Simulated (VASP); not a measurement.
A run of VASP 6.6.1 is set up as follows.

The input INCAR:

```
SYSTEM = Ni
PREC = Accurate ; ENCUT = 520
EDIFF = 1E-6 ; ISMEAR = -1
SIGMA = 0.1 ; LREAL = .False.
LASPH = .True. ; NELM = 80
ALGO = Normal ; ISIF = 2
LWAVE = .False. ; LCHARG = .False.
GGA = PE ; NBANDS = 17
```

The input KPOINTS:

```
regular mesh
0
Gamma
  6 6 6
  0 0 0
```

File POSCAR:

```
Ni
1.0
    0.0000000000      2.5484878774      2.5484878774
    2.5484878774      0.0000000000      2.5484878774
    2.5484878774      2.5484878774      0.0000000000
Ni
2
Direct
    0.1250000000      0.1250000000      0.1250000000
    0.8750000000      0.8750000000      0.8750000000
```

Potentials or basis: VASP PAW PBE potentials, release 64 (Ni).

The run is started by

```console
$ cat potpaw_PBE.64/Ni/POTCAR > POTCAR
$ mpirun -np 1 vasp_std > vasp.out
```

Q: Predict the pressure.

A: 0.0 GPa.

Q: Predict the band gap on the k mesh.

A: Zero (band 10 reaches 4.57 eV, above the bottom of band 11 at 4.32 eV).

Caveat: the run has no spin polarisation. Spin polarisation is off, so any magnetic state and its effect on volume and gap are missing.

Run time: the PBE single point behind this (2 atoms in its input) took 8.9 s of wall time on one MPI rank of Intel Xeon 6975P-C. The host was shared with other jobs.
